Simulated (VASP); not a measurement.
Input of a VASP 6.6.1 run:

INCAR

```
PREC = Accurate
ENCUT = 500
EDIFF = 1E-6
ISMEAR = 0
SIGMA = 0.1
LREAL = False
LASPH = True
NELM = 120
ALGO = Normal
ISIF = 2
LWAVE = False
LCHARG = False
GGA = PS
IVDW = 12
NBANDS = 11
GGA_COMPAT = False
```

The input KPOINTS:

```
regular mesh
0
Gamma
  8 8 8
```

File POSCAR:

```
Pt
1.0
    0.0000000000      1.9396263483      1.9396263483
    1.9396263483      0.0000000000      1.9396263483
    1.9396263483      1.9396263483      0.0000000000
Pt
1
Direct
    0.0000000000      0.0000000000      0.0000000000
```

Potentials or basis: VASP PAW PBE potentials, release 64 (Pt).

Launch:

```console
$ cat potpaw_PBE.64/Pt/POTCAR > POTCAR
$ mpirun -np 1 vasp_std > vasp.out
```

Task: What does it give for the dispersion energy per atom?

Result: -0.774 eV.

Task: Estimate the band gap on the k mesh.

Result: Zero (bands 5 and 6 overlap by 2.35 eV).

Task: Predict the pressure.

Result: -0.3 GPa.

Caveat: the PAW data sets were made with another functional, which shifts forces and pressure a little; spin-orbit coupling is left out, which moves the levels of the heavy elements.

The PBEsol+D3(BJ) single point behind this took 4.2 s of wall time on one MPI rank of Intel Xeon 8481C. The host was shared with other jobs, which can slow a run.
